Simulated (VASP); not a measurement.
# Si16C15 (a cell with a defect) in VASP: single point with r2SCAN

Aim: the single point of Si16C15 (a cell with a defect) with r2SCAN.

All numbers are computed with VASP 6.6.1; they aren't measurements. Logs are shortened: lines on timing, memory, paths and dates and some standing lists are left out, and cuts for length are marked.

**1. The cell of the first run**

The cell holds a defect, 31 atoms: a = 6.155 Å, b = 6.155 Å, c = 10.077 Å, α = 90.00°, β = 90.00°, γ = 120.00°.

**2. Single point, r2SCAN, collinear spin (atoms taken out, then relaxed in part)**

Contents of POSCAR:

```
Si16C15
1.0
    6.1551186199     -0.0000000058      0.0000000000
   -3.0775593150     -5.3304890853      0.0000000000
    0.0000000000      0.0000000000    -10.0767692094
Si C
16 15
Direct
    0.1655724428      0.3338213626      0.0636373012
    0.6665839591      0.3354484176      0.0622781888
    0.1640763911      0.8329193283      0.0622924810
    0.6666313023      0.8328666015      0.0623036168
    0.8329573191      0.1672646011      0.5625857679
    0.3323697867      0.1672626660      0.5626330399
    0.8326066756      0.6670639320      0.5621465229
    0.3323682900      0.6666722106      0.5625979084
    0.0066006899      0.0150611368      0.3130111262
    0.4991951762      0.0003834455      0.3110451896
    0.0067023569      0.4928990231      0.3128570673
    0.4848883158      0.4932039667      0.3130595195
   -0.0013088627      0.5008556933      0.8122351019
    0.4999368947      0.5008241126      0.8122658014
   -0.0012778793      0.9996112552      0.8122583915
    0.4991631156      1.0004076588      0.8127132200
    0.6650034459      0.3319951292      0.2500180007
    0.1675916665      0.8345578456      0.2500206407
    0.6650527476      0.8345911423      0.2500560065
    0.8320452299      0.1668779393      0.7505166092
    0.3327104438      0.1668616162      0.7505491047
    0.8324469484      0.6671179096      0.7490250926
    0.3326947694      0.6675220308      0.7505241343
    0.4992186326      0.0004023790      0.4996114968
   -0.0013890033     -0.0009145273      0.5020588683
    0.5005737797      0.5010390872      0.5020671812
   -0.0013775555      0.5010158852      0.5019991384
    0.5015333055      0.5016335985      0.9975795904
   -0.0022507004      0.5017396587      0.9974677321
    0.4991374095      1.0004043563      0.9994935504
   -0.0021518506      0.9979174276      0.9975528337
```

Contents of INCAR.step1:

```
PREC     = Accurate       # precision mode
ENCUT    = 520            # plane-wave cutoff, eV
ISMEAR   = 0              # smearing method
SIGMA    = 0.01           # smearing width, eV
LREAL    = Auto         
LASPH    = T              # aspherical terms in the spheres
NELM     = 150            # most SCF steps
ISPIN    = 2              # spin polarisation
MAGMOM   = 0.25 0 0 0 0 0 0 0 0.25 0 0.25 0.25 0 0 0 0 0 0 0 0 0 0 0 0 0 0 0 0 0 0 0 # initial moments
NBANDS   = 87             # bands
NELECT   = 125.0        
GGA      = PE             # functional
ALGO     = Normal         # electronic algorithm
EDIFF    = 1E-4           # SCF threshold, eV
LWAVE    = T              # write WAVECAR
LCHARG   = F              # write CHGCAR
KPAR     = 2            
NCORE    = 2
```

Contents of INCAR.step2:

```
PREC     = Accurate       # precision mode
ENCUT    = 520            # plane-wave cutoff, eV
EDIFF    = 1E-6           # SCF threshold, eV
ISMEAR   = 0              # smearing method
SIGMA    = 0.01           # smearing width, eV
LREAL    = Auto         
LASPH    = T              # aspherical terms in the spheres
NELM     = 150            # most SCF steps
ALGO     = Normal         # electronic algorithm
ISIF     = 2              # what is computed and relaxed
LWAVE    = F              # write WAVECAR
LCHARG   = F              # write CHGCAR
ISPIN    = 2              # spin polarisation
MAGMOM   = 0.25 0 0 0 0 0 0 0 0.25 0 0.25 0.25 0 0 0 0 0 0 0 0 0 0 0 0 0 0 0 0 0 0 0 # initial moments
LORBIT   = 11             # projections on sites
METAGGA  = R2SCAN         # meta-GGA
LMIXTAU  = T            
NBANDS   = 87             # bands
NELECT   = 125.0        
ISTART   = 1            
KPAR     = 2            
NCORE    = 2
```

Contents of KPOINTS:

```
regular mesh
0
Gamma
  2 2 2
```

Potentials or basis: VASP PAW PBE potentials, release 64 (Si, C).

The run is started by

```sh
> cat potpaw_PBE.64/Si/POTCAR potpaw_PBE.64/C/POTCAR > POTCAR
> cp INCAR.step1 INCAR
> mpirun -np 4 vasp_std > vasp.out
> cp INCAR.step2 INCAR
> mpirun -np 4 vasp_std > vasp.out
```

OUTCAR:

```text
PREC = Accurate
   ENCUT = 520
   EDIFF = 1E-6
   ISMEAR = 0
   LREAL = Auto
   LASPH = T
   NELM = 150
   ISIF = 2
   ISPIN = 2
   LORBIT = 11
   METAGGA = R2SCAN
   NELECT = 125.0
   ISTART = 1

 ion  position               nearest neighbor table
   1  0.166  0.334  0.064-  29 1.91  31 1.91  28 1.91  11 3.03   9 3.03  12 3.04   2 3.08   3 3.08
                             4 3.08   4 3.08   3 3.08   2 3.08  13 3.10  15 3.10  14 3.10
   2  0.667  0.335  0.062-  28 1.88  29 1.88  17 1.89  30 1.89   4 3.06   3 3.06   1 3.08  10 3.08
                             1 3.08  14 3.08  13 3.08  16 3.08   3 3.09   4 3.09  12 3.11  11 3.11
   3  0.164  0.833  0.062-  31 1.88  29 1.88  18 1.89  30 1.89   4 3.06   2 3.06   1 3.08  10 3.08
                             1 3.08  15 3.08  13 3.08  16 3.08   2 3.09   4 3.09   9 3.11  11 3.11
   4  0.667  0.833  0.062-  28 1.88  31 1.88  19 1.89  30 1.89   2 3.06   3 3.06   1 3.08  10 3.08
                             1 3.08  14 3.08  15 3.08  16 3.08   3 3.09   2 3.09  12 3.11   9 3.11
   5  0.833  0.167  0.563-  27 1.88  25 1.88  24 1.89  20 1.89   9 3.06  11 3.06   8 3.07   6 3.07
                             7 3.08   7 3.08  15 3.08  13 3.08   6 3.08   8 3.08  16 3.09  10 3.10
   6  0.332  0.167  0.563-  25 1.88  26 1.88  24 1.89  21 1.89   9 3.06  12 3.06   8 3.07   5 3.07
                             7 3.08   7 3.08  14 3.08  15 3.08   5 3.08   8 3.08  16 3.08  10 3.10
   7  0.833  0.667  0.562-  25 1.87  26 1.87  27 1.87  22 1.88   8 3.08   5 3.08   6 3.08   6 3.08
                             5 3.08   8 3.08  13 3.08  15 3.08  14 3.08  12 3.12   9 3.12  11 3.12
   8  0.332  0.667  0.563-  27 1.88  26 1.88  24 1.89  23 1.89  12 3.06  11 3.06   5 3.07   6 3.07
                             7 3.08   7 3.08  14 3.08  13 3.08   6 3.08   5 3.08  16 3.08  10 3.10
   9  0.007  0.015  0.313-  25 1.91  18 1.93  19 1.93  11 2.94  12 2.94   1 3.03   5 3.06   6 3.06
                            10 3.08  10 3.08   3 3.11   4 3.11   7 3.12
  10  0.499  0.000  0.311-  18 1.87  17 1.87  19 1.87  24 1.90   4 3.08   2 3.08   3 3.08   9 3.08
[... 14 lines left out ...]
  18  0.168  0.835  0.250-  10 1.87   3 1.89   9 1.93  11 1.93
  19  0.665  0.835  0.250-  10 1.87   4 1.89  12 1.93   9 1.93
  20  0.832  0.167  0.751-  16 1.88  15 1.89  13 1.89   5 1.89
  21  0.333  0.167  0.751-  16 1.88  14 1.89  15 1.89   6 1.89
  22  0.832  0.667  0.749-   7 1.88  13 1.88  15 1.88  14 1.88
  23  0.333  0.668  0.751-  16 1.88  14 1.89  13 1.89   8 1.89
  24  0.499  0.000  0.500-   8 1.89   5 1.89   6 1.89  10 1.90
  25  0.999  0.999  0.502-   7 1.87   6 1.88   5 1.88   9 1.91
  26  0.501  0.501  0.502-   7 1.87   6 1.88   8 1.88  12 1.91
  27  0.999  0.501  0.502-   7 1.87   5 1.88   8 1.88  11 1.91
  28  0.502  0.502  0.998-  14 1.87   2 1.88   4 1.88   1 1.91
  29  0.998  0.502  0.997-  13 1.87   2 1.88   3 1.88   1 1.91
  30  0.499  0.000  0.999-  16 1.88   2 1.89   4 1.89   3 1.89
  31  0.998  0.998  0.998-  15 1.87   4 1.88   3 1.88   1 1.91

  LATTYP: Found a hexagonal cell.
 ALAT       =     6.1551186199
 C/A-ratio  =     1.6371364764

  Lattice vectors:

 A1 = (   6.1551186199,  -0.0000000058,   0.0000000000)
 A2 = (  -3.0775593150,  -5.3304890853,   0.0000000000)
 A3 = (   0.0000000000,   0.0000000000, -10.0767692094)

Analysis of symmetry for initial positions (statically):
=====================================================================
 Subroutine PRICEL returns:
 Original cell was already a primitive cell.

 Routine SETGRP: Setting up the symmetry group for a
 hexagonal supercell.

 Subroutine GETGRP returns: Found  1 space group operations
 (whereof  1 operations were pure point group operations)
 out of a pool of 24 trial point group operations.

The static configuration has the point symmetry C_1 .

Analysis of symmetry for dynamics (positions and initial velocities):
=====================================================================
 Subroutine PRICEL returns:
 Original cell was already a primitive cell.

 Routine SETGRP: Setting up the symmetry group for a
 hexagonal supercell.

 Subroutine GETGRP returns: Found  1 space group operations
 (whereof  1 operations were pure point group operations)
 out of a pool of 24 trial point group operations.

The dynamic configuration has the point symmetry C_1 .

Analysis of structural, dynamic, and magnetic symmetry:
=====================================================================
 Subroutine PRICEL returns:
 Original cell was already a primitive cell.

[... 148 lines left out ...]
   EDIFF  = 0.1E-05   stopping-criterion for ELM
   LREAL  =      T    real-space projection
   EDIFFG = 0.1E-04   stopping-criterion for IOM
   NSW    =      0    number of steps for IOM
   IBRION =     -1    ionic relax: 0-MD 1-quasi-New 2-CG
   NFREE  =      0    steps in history (QN), initial steepest desc. (CG)
   ISIF   =      2    stress and relaxation
   ISYM   =      2    0-nonsym 1-usesym 2-fastsym
   POTIM  = 0.5000    time-step for ionic-motion
   TEBEG  =    0.0;   TEEND  =   0.0 temperature during run
   PSTRESS=    0.0 pullay stress
   NELECT =     125.0000    total number of electrons
   NUPDOWN=      -1.0000    fix difference up-down
   EMIN   =  10.00;   EMAX   =-10.00  energy-range for DOS
   EFERMI =   0.00;   METHOD = LEGACY
   ISMEAR =     0;   SIGMA  =   0.01  broadening in eV -4-tet -1-fermi 0-gaus
   EFERMI_NEDOS =   21; number of points for ismear=-14 and -15
   IALGO  =     38    algorithm
   IMIX   =      4    mixing-type and parameters
     AMIX     =   0.40;   BMIX     =  1.00
     AMIX_MAG =   1.60;   BMIX_MAG =  1.00
  volume/ion in A,a.u.               =      10.67        71.97
  Fermi-wavevector in a.u.,A,eV,Ry     =   1.183777  2.237014 19.066225  1.401328
  Thomas-Fermi vector in A             =   2.320005
   LORBIT       =     11    0 simple, 1 ext, 2 COOP (PROOUT), +10 PAW based schemes
   METAGGA = R2SCAN    functional components
   LHFCALC =     F    Hartree Fock is set to
   AEXX    =    0.0000 exact exchange contribution
   IVDW    =     0    specifies the selected vdW correction
   LEPSILON=     F    determine dielectric tensor
   LRPA    =     F    only Hartree local field effects (RPA)
 spin polarized calculation
 Gauss-broadening in eV      SIGMA  =   0.01
  energy-cutoff  :      520.00
  volume of cell :      330.62
 maximum number of plane-waves:      8977
 NGX is ok and might be reduce to    48

 number of electron     125.0000001 magnetization       0.2499999

 Free energy of the ion-electron system (eV)
  ---------------------------------------------------
  ext. energy  EPLUGINS =         0.00000000
  ---------------------------------------------------
  free energy    TOTEN  =      -284.32081608 eV

  energy without entropy =     -284.31986972  energy(sigma->0) =     -284.32034290

 E-fermi :   9.9196     XC(G=0): -11.8930

 val. band max:        9.9183686166   @ k =   0.5000   0.5000   0.5000
 cond. band min:      10.1974448459   @ k =   0.5000   0.0000   0.5000
 fundamental gap:      0.2790762293
 Fermi energy:         9.9196091414

 spin component 1

 k-point     1 :       0.0000    0.0000    0.0000
  band No.  band energies     occupation
      1      -8.3574      1.00000
      2      -7.2128      1.00000
      3      -6.8906      1.00000
      4      -4.9371      1.00000
      5      -4.9369      1.00000
      6      -4.9087      1.00000
[... 605 lines left out ...]
     73      13.9646      0.00000
     74      14.0090      0.00000
 Fermi energy:         9.9196091414

 spin component 2

 k-point     1 :       0.0000    0.0000    0.0000
  band No.  band energies     occupation
      1      -8.3514      1.00000
      2      -7.2031      1.00000
      3      -6.8879      1.00000
      4      -4.9298      1.00000
      5      -4.9296      1.00000
      6      -4.9002      1.00000
[... 605 lines left out ...]
     73      13.9786      0.00000
     74      14.0279      0.00000
 [bands above 74 left out]

------------------------ aborting loop because EDIFF is reached ----------------------------------------

  FORCE on cell =-STRESS in cart. coord.  units (eV):
  Direction    XX          YY          ZZ          XY          YZ          ZX
  --------------------------------------------------------------------------------------
  -------------------------------------------------------------------------------------
  Total        6.9637609      6.9894551     17.0115491     -0.0212519     -0.0192283     -0.0860087
  in kB       33.7465697     33.8710847     82.4384180     -0.1029875     -0.0931807     -0.4168003
  external PRESSURE =      50.0186908 kB  Pullay stress =       0.0000000 kB

 VOLUME and BASIS-vectors are now :
 -----------------------------------------------------------------------------
  energy-cutoff  :      520.00
  volume of cell :      330.62
      direct lattice vectors                 reciprocal lattice vectors
     6.155118620 -0.000000006  0.000000000     0.162466406 -0.093800023  0.000000000
    -3.077559315 -5.330489085  0.000000000    -0.000000000 -0.187600046  0.000000000
     0.000000000  0.000000000-10.076769209     0.000000000  0.000000000 -0.099238157

 POSITION                                       TOTAL-FORCE (eV/Angst)
 -----------------------------------------------------------------------------------
     -0.00824     -1.77943     -0.64126        -0.001055     -0.000428      0.007153
      3.07054     -1.78810     -0.62756        -0.000902      0.007082      0.007479
     -1.55345     -4.43987     -0.62771         0.006115     -0.003466      0.010818
      1.54000     -4.43959     -0.62782        -0.007309     -0.005017      0.004381
      4.61218     -0.89160     -5.66905        -0.007897      0.003369     -0.007968
      1.53101     -0.89159     -5.66952         0.004096      0.003422     -0.005855
[... 23 lines left out ...]
      3.07101     -0.00216    -10.07167        -0.000014      0.001562      0.001686
      3.07072     -5.31939    -10.05211         0.002522      0.011365     -0.017372
 -----------------------------------------------------------------------------------
    total drift:                                0.053107      0.014849      0.005074

  FREE ENERGIE OF THE ION-ELECTRON SYSTEM (eV)
  ---------------------------------------------------
  free  energy   TOTEN  =      -284.3208160760 eV

  energy  without entropy=     -284.3198697240  energy(sigma->0) =     -284.32034290

 total charge

# of ion       s       p       d       tot
------------------------------------------
    1        0.730   0.948   0.000   1.678
    2        0.702   0.987   0.000   1.689
    3        0.702   0.987   0.000   1.689
    4        0.702   0.987   0.000   1.689
    5        0.703   0.990   0.000   1.693
    6        0.703   0.990   0.000   1.693
[... 23 lines left out ...]
   30        0.850   1.722   0.000   2.572
   31        0.851   1.718   0.000   2.569
--------------------------------------------------
tot         24.174  41.192   0.000  65.367

 magnetization (x)

# of ion       s       p       d       tot
------------------------------------------
    1        0.016   0.041   0.000   0.057
    2        0.000  -0.000   0.000  -0.000
    3        0.000  -0.000   0.000  -0.000
    4        0.000  -0.000   0.000  -0.000
    5       -0.000  -0.000   0.000  -0.000
    6       -0.000  -0.000   0.000  -0.000
[... 23 lines left out ...]
   30       -0.001  -0.000   0.000  -0.001
   31        0.001   0.006   0.000   0.007
--------------------------------------------------
tot          0.025   0.096   0.000   0.121
```

It took 12 min on 4 MPI ranks of Oxide Virtual Turin-like, shared host; peak memory 0.47 GiB.

What came out:

```
Free energy                                           : -284.3208 eV
Largest force                                         : 0.050 eV/Å
Net moment                                            : 0.25 μB per cell
Site moments                                          : Si +0.06, -0.00, +0.00 (each value once); C -0.00, +0.01 (each value once) μB
Valence electrons inside the program's atomic spheres : Si 1.68, 1.69, 1.70, 1.63 (each value once); C 2.53, 2.58, 2.59, 2.57 (each value once)
```

Forces on the atoms (eV/Å):
```
Si  -0.001  0.000  0.007
Si  -0.001  0.007  0.007
Si   0.006 -0.003  0.011
Si  -0.007 -0.005  0.004
Si  -0.008  0.003 -0.008
Si   0.004  0.003 -0.006
Si  -0.003  0.000 -0.045
Si  -0.002 -0.007 -0.007
Si  -0.004  0.029 -0.018
Si   0.000  0.000 -0.007
Si  -0.029 -0.014 -0.023
Si   0.018 -0.011 -0.020
Si   0.009  0.004  0.008
Si  -0.012  0.006  0.000
Si   0.001 -0.012  0.002
Si  -0.004 -0.001 -0.001
C    0.008  0.011  0.018
C    0.011 -0.005  0.018
C   -0.010 -0.009  0.019
C    0.008 -0.002  0.003
C    0.000 -0.002  0.000
C    0.009  0.003  0.049
C   -0.001  0.007  0.002
C    0.003  0.001  0.002
C    0.002 -0.007  0.012
C   -0.003 -0.001  0.009
C    0.004  0.002  0.013
C    0.010 -0.003 -0.016
C   -0.009 -0.007 -0.019
C    0.000  0.002  0.002
C    0.003  0.011 -0.017
```

Caveat: the k points lie up to 0.59 Å⁻¹ apart; the cell carries a net charge on a neutralising background, which shifts energy and pressure; the cell differs from its parent crystal (atoms taken out, then relaxed in part); the cell is charged against a uniform background, so pressure and absolute levels hang on convention; the PAW data sets were made with another functional, which shifts forces and pressure a little.
